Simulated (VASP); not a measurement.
# Mo4P3 in VASP: single point with PBE

Aim: the single point of Mo4P3 with PBE.

All numbers are computed with VASP 6.6.1; they aren't measurements. Logs are shortened: lines on timing, memory, paths and dates and some standing lists are left out, and cuts for length are marked.

## (1) The cell of the first run

The cell holds a slab with vacuum, 7 atoms: a = 3.223 Å, b = 3.223 Å, c = 24.573 Å, α = 90.00°, β = 90.00°, γ = 120.00°.

## (2) Single point, PBE

Contents of INCAR:

```
ALGO = Normal
DIPOL = 0.5 0.5 0.500
EDIFF = 1E-6
ENCUT = 400
GGA = PE
GGA_COMPAT = F
IDIPOL = 3
ISIF = 2
ISMEAR = -1
LASPH = T
LCHARG = F
LDIPOL = T
LREAL = F
LWAVE = F
NBANDS = 44
NELM = 120
NELMDL = -8
PREC = Accurate
SIGMA = 0.05
```

Contents of KPOINTS:

```
k-points
0
Gamma
  10 10 1
```

Contents of POSCAR:

```
Mo4P3
1.0
    3.2230000534      0.0000000000      0.0000000000
   -1.6115000267      2.7911999227      0.0000000000
    0.0000000000      0.0000000000     24.5730000000
Mo P
4 3
Direct
    0.0000000000      0.0000000000      0.3052130387
    0.0000000000      0.0000000000      0.4350710129
    0.0000000000      0.0000000000      0.5649289871
    0.0000000000      0.0000000000      0.6947869613
    0.3333333333      0.6666666666      0.3701420258
    0.3333333333      0.6666666666      0.5000000000
    0.3333333333      0.6666666666      0.6298579742
```

Potentials or basis: VASP PAW PBE potentials, release 64 (Mo_sv, P).

Command:

```
$ cat potpaw_PBE.64/Mo_sv/POTCAR potpaw_PBE.64/P/POTCAR > POTCAR
$ mpirun -np 1 vasp_std > vasp.out
```

OUTCAR:

```text
EDIFF = 1E-6
   ENCUT = 400
   GGA = PE
   ISIF = 2
   ISMEAR = -1
   LASPH = T
   LREAL = F
   NELM = 120
   NELMDL = -8
   PREC = Accurate

 ion  position               nearest neighbor table
   1  0.000  0.000  0.305-   5 2.45   5 2.45   5 2.45   2 3.19
   2  0.000  0.000  0.435-   6 2.45   5 2.45   6 2.45   6 2.45   5 2.45   5 2.45   3 3.19   1 3.19

   3  0.000  0.000  0.565-   6 2.45   7 2.45   6 2.45   6 2.45   7 2.45   7 2.45   2 3.19   4 3.19

   4  0.000  0.000  0.695-   7 2.45   7 2.45   7 2.45   3 3.19
   5  0.333  0.667  0.370-   1 2.45   2 2.45   1 2.45   1 2.45   2 2.45   2 2.45
   6  0.333  0.667  0.500-   2 2.45   3 2.45   2 2.45   3 2.45   2 2.45   3 2.45
   7  0.333  0.667  0.630-   4 2.45   3 2.45   4 2.45   4 2.45   3 2.45   3 2.45

  LATTYP: Found a hexagonal cell.
 ALAT       =     3.2230000534
 C/A-ratio  =     7.6242629826

  Lattice vectors:

 A1 = (   3.2230000534,   0.0000000000,   0.0000000000)
 A2 = (  -1.6115000267,   2.7911999227,   0.0000000000)
 A3 = (   0.0000000000,   0.0000000000,  24.5730000000)

Analysis of symmetry for initial positions (statically):
=====================================================================
 Subroutine PRICEL returns:
 Original cell was already a primitive cell.

 Routine SETGRP: Setting up the symmetry group for a
 hexagonal supercell.

 Subroutine GETGRP returns: Found 12 space group operations
 (whereof 12 operations were pure point group operations)
 out of a pool of 24 trial point group operations.

The static configuration has the point symmetry D_3h.

Analysis of symmetry for dynamics (positions and initial velocities):
=====================================================================
 Subroutine PRICEL returns:
 Original cell was already a primitive cell.

 Routine SETGRP: Setting up the symmetry group for a
 hexagonal supercell.

 Subroutine GETGRP returns: Found 12 space group operations
 (whereof 12 operations were pure point group operations)
 out of a pool of 24 trial point group operations.

The dynamic configuration has the point symmetry D_3h.

 Subroutine INISYM returns: Found 12 space group operations
 (whereof 12 operations are pure point group operations),
 and found     1 'primitive' translations

----------------------------------------------------------------------------------------

                                     Primitive cell

  volume of cell :     221.0596

  direct lattice vectors                    reciprocal lattice vectors
     3.223000053  0.000000000  0.000000000     0.310269930  0.179134427  0.000000000
    -1.611500027  2.791199923  0.000000000     0.000000000  0.358268855  0.000000000
     0.000000000  0.000000000 24.573000000     0.000000000  0.000000000  0.040695072

  length of vectors
     3.223000053  3.223000053 24.573000000     0.358268855  0.358268855  0.040695072

  position of ions in fractional coordinates (direct lattice)
     0.000000000  0.000000000  0.305213039
     0.000000000  0.000000000  0.435071013
     0.000000000  0.000000000  0.564928987
     0.000000000  0.000000000  0.694786961
     0.333333333  0.666666667  0.370142026
     0.333333333  0.666666667  0.500000000
     0.333333333  0.666666667  0.629857974

  ion indices of the primitive-cell ions
   primitive index   ion index
                 1           1
                 2           2
                 3           3
                 4           4
                 5           5
                 6           6
                 7           7

----------------------------------------------------------------------------------------

 KPOINTS: k-points

Automatic generation of k-mesh.
 Grid dimensions read from file:
 generate k-points for:   10   10    1

 Generating k-lattice:

  Cartesian coordinates                     Fractional coordinates (reciprocal lattice)
     0.031026993  0.017913443  0.000000000     0.100000000  0.000000000  0.000000000
     0.000000000  0.035826885  0.000000000     0.000000000  0.100000000  0.000000000
     0.000000000  0.000000000  0.040695072     0.000000000  0.000000000  1.000000000

  Length of vectors
     0.035826885  0.035826885  0.040695072

  Shift w.r.t. Gamma in fractional coordinates (k-lattice)
     0.000000000  0.000000000  0.000000000

 Subroutine IBZKPT returns following result:
 ===========================================

 Found     14 irreducible k-points:

 Following reciprocal coordinates:
            Coordinates               Weight
  0.000000  0.000000  0.000000      1.000000
  0.100000  0.000000  0.000000      6.000000
  0.200000  0.000000  0.000000      6.000000
  0.300000  0.000000  0.000000      6.000000
  0.400000  0.000000  0.000000      6.000000
  0.500000  0.000000  0.000000      3.000000
  0.100000  0.100000  0.000000      6.000000
  0.200000  0.100000  0.000000     12.000000
  0.300000  0.100000  0.000000     12.000000
  0.400000  0.100000  0.000000     12.000000
  0.200000  0.200000  0.000000      6.000000
  0.300000  0.200000  0.000000     12.000000
  0.400000  0.200000  0.000000      6.000000
  0.300000  0.300000  0.000000      6.000000
   k-points           NKPTS =     14   k-points in BZ     NKDIM =     14   number of bands    NBANDS=     44
   number of dos      NEDOS =    301   number of ions     NIONS =      7
   total plane-waves  NPLWV =  92160
   dimension x,y,z NGX =    24 NGY =   24 NGZ =  160
   dimension x,y,z NGXF=    48 NGYF=   48 NGZF=  320
   ions per type =               4   3
   NGX,Y,Z   is equivalent  to a cutoff of  12.38, 12.38, 10.82 a.u.
   NGXF,Y,Z  is equivalent  to a cutoff of  24.76, 24.76, 21.65 a.u.
 SYSTEM =  unknown system
   PREC   = accura    normal or accurate (medium, high low for compatibility)
   ISTART =      0    job   : 0-new  1-cont  2-samecut
   ICHARG =      2    charge: 1-file 2-atom 10-const
   ISPIN  =      1    spin polarized calculation?
   LNONCOLLINEAR =      F non collinear calculations
   LSORBIT =      F    spin-orbit coupling
   LASPH  =      T    aspherical Exc in radial PAW
   ENCUT  =  400.0 eV  29.40 Ry    5.42 a.u.   5.26  5.26 40.07*2*pi/ulx,y,z
   NELM   =    120;   NELMIN=  2; NELMDL= -8     # of ELM steps
   EDIFF  = 0.1E-05   stopping-criterion for ELM
   LREAL  =      F    real-space projection
   EDIFFG = 0.1E-04   stopping-criterion for IOM
   NSW    =      0    number of steps for IOM
   IBRION =     -1    ionic relax: 0-MD 1-quasi-New 2-CG
   NFREE  =      0    steps in history (QN), initial steepest desc. (CG)
   ISIF   =      2    stress and relaxation
   ISYM   =      2    0-nonsym 1-usesym 2-fastsym
   POTIM  = 0.5000    time-step for ionic-motion
   TEBEG  =    0.0;   TEEND  =   0.0 temperature during run
   PSTRESS=    0.0 pullay stress
   NELECT =      71.0000    total number of electrons
   NUPDOWN=      -1.0000    fix difference up-down
   EMIN   =  10.00;   EMAX   =-10.00  energy-range for DOS
   EFERMI =   0.00;   METHOD = LEGACY
   ISMEAR =    -1;   SIGMA  =   0.05  broadening in eV -4-tet -1-fermi 0-gaus
   EFERMI_NEDOS =   21; number of points for ismear=-14 and -15
   IALGO  =     38    algorithm
   IMIX   =      4    mixing-type and parameters
     AMIX     =   0.40;   BMIX     =  1.00
     AMIX_MAG =   1.60;   BMIX_MAG =  1.00
  volume/ion in A,a.u.               =      31.58       213.11
  Fermi-wavevector in a.u.,A,eV,Ry     =   1.121135  2.118637 17.101748  1.256943
  Thomas-Fermi vector in A             =   2.257786
   LORBIT       =      0    0 simple, 1 ext, 2 COOP (PROOUT), +10 PAW based schemes
   GGA     = PE    functional components
   LHFCALC =     F    Hartree Fock is set to
   AEXX    =    0.0000 exact exchange contribution
   IVDW    =     0    specifies the selected vdW correction
   LEPSILON=     F    determine dielectric tensor
   LRPA    =     F    only Hartree local field effects (RPA)
 non-spin polarized calculation
  energy-cutoff  :      400.00
  volume of cell :      221.06
 maximum number of plane-waves:      4032
 NGX is ok and might be reduce to    24
   NGX = 11   NGY = 11   NGZ = 81

 dipolmoment           0.000000      0.000000      0.000000 electrons x Angstroem

 number of electron      70.9999995 magnetization

 dipolmoment           0.000000      0.000000     -0.000000 electrons x Angstroem

 Free energy of the ion-electron system (eV)
  ---------------------------------------------------
  ext. energy  EPLUGINS =         0.00000000
  ---------------------------------------------------
  free energy    TOTEN  =       -60.07581421 eV

  energy without entropy =      -60.02190666  energy(sigma->0) =      -60.04886043

 E-fermi :   3.2461     XC(G=0):  -6.8241

 val. band max:        3.2048593254   @ k =   0.4000   0.0000   0.0000
 cond. band min:       3.2511438898   @ k =   0.1000   0.0000   0.0000
 fundamental gap:      0.0462845644
 Fermi energy:         3.2460852857

 k-point     1 :       0.0000    0.0000    0.0000
  band No.  band energies     occupation
      1     -57.9151      2.00000
      2     -57.9049      2.00000
      3     -57.7221      2.00000
      4     -57.7221      2.00000
      5     -32.3042      2.00000
      6     -32.1763      2.00000
[... 36 lines left out ...]
     43       3.9339      0.00000
     44       4.5359      0.00000

 k-point     2 :       0.1000    0.0000    0.0000
  band No.  band energies     occupation
      1     -57.9120      2.00000
      2     -57.9019      2.00000
      3     -57.7193      2.00000
      4     -57.7193      2.00000
      5     -32.2975      2.00000
      6     -32.1708      2.00000
[... 36 lines left out ...]
     43       4.6984      0.00000
     44       5.0964      0.00000

 k-point     3 :       0.2000    0.0000    0.0000
  band No.  band energies     occupation
      1     -57.9039      2.00000
      2     -57.8939      2.00000
      3     -57.7121      2.00000
      4     -57.7121      2.00000
      5     -32.2797      2.00000
      6     -32.1563      2.00000
[... 506 lines left out ...]
     43       6.1830      0.00000
     44       6.2164      0.00000

 k-point    14 :       0.3000    0.3000    0.0000
  band No.  band energies     occupation
      1     -57.8791      2.00000
      2     -57.8696      2.00000
      3     -57.6899      2.00000
      4     -57.6899      2.00000
      5     -32.2247      2.00000
      6     -32.1342      2.00000
[... 36 lines left out ...]
     43       6.0654      0.00000
     44       6.4007      0.00000

------------------------ aborting loop because EDIFF is reached ----------------------------------------

 vacuum level on the upper side and lower side of the slab       (xc-potential included)        -0.159        -0.159

  FORCE on cell =-STRESS in cart. coord.  units (eV):
  Direction    XX          YY          ZZ          XY          YZ          ZX
  --------------------------------------------------------------------------------------
  -------------------------------------------------------------------------------------
  Total       -6.8253557     -6.8253557     -3.8941034      0.0000000      0.0000000      0.0000000
  in kB      -49.4682371    -49.4682371    -28.2233541      0.0000000      0.0000000      0.0000000
  external PRESSURE =     -42.3866095 kB  Pullay stress =       0.0000000 kB

 VOLUME and BASIS-vectors are now :
 -----------------------------------------------------------------------------
  energy-cutoff  :      400.00
  volume of cell :      221.06
      direct lattice vectors                 reciprocal lattice vectors
     3.223000053  0.000000000  0.000000000     0.310269930  0.179134427  0.000000000
    -1.611500027  2.791199923  0.000000000     0.000000000  0.358268855  0.000000000
     0.000000000  0.000000000 24.573000000     0.000000000  0.000000000  0.040695072

 POSITION                                       TOTAL-FORCE (eV/Angst)
 -----------------------------------------------------------------------------------
      0.00000      0.00000      7.50000        -0.000000      0.000000      1.797094
      0.00000      0.00000     10.69100         0.000000     -0.000000      0.128097
      0.00000      0.00000     13.88200         0.000000     -0.000000     -0.128097
      0.00000      0.00000     17.07300        -0.000000      0.000000     -1.797094
     -0.00000      1.86080      9.09550         0.000000      0.000000     -2.216023
     -0.00000      1.86080     12.28650         0.000000      0.000000      0.000000
     -0.00000      1.86080     15.47750         0.000000      0.000000      2.216023
 -----------------------------------------------------------------------------------
    total drift:                               -0.000000      0.000000     -0.000000

  FREE ENERGIE OF THE ION-ELECTRON SYSTEM (eV)
  ---------------------------------------------------
  free  energy   TOTEN  =       -60.0758142092 eV

  energy  without entropy=      -60.0219066595  energy(sigma->0) =      -60.04886043

 vacuum level on the upper side and lower side of the slab         7.355         7.355
```

It took 3.5 min on 1 thread of AMD EPYC (Zen 3), shared host; peak memory 0.28 GiB.

Results:

| Property | Result |
| --- | --- |
| Free energy | -60.0758 eV |
| Largest force | 2.216 eV/Å |
| Band gap on the k mesh | zero (an odd number of electrons rules out a gap without spin polarisation) |

Forces in eV/Å, atoms in the order of the input:
```
Mo   0.000  0.000  1.797
Mo   0.000  0.000  0.128
Mo   0.000  0.000 -0.128
Mo   0.000  0.000 -1.797
P    0.000  0.000 -2.216
P    0.000  0.000  0.000
P    0.000  0.000  2.216
```

Caveat: an odd number of electrons without spin polarisation forces a metal; a magnetic or distorted state may lie lower.

The gap in the log of VASP goes by the Fermi energy; the results here count the filled bands.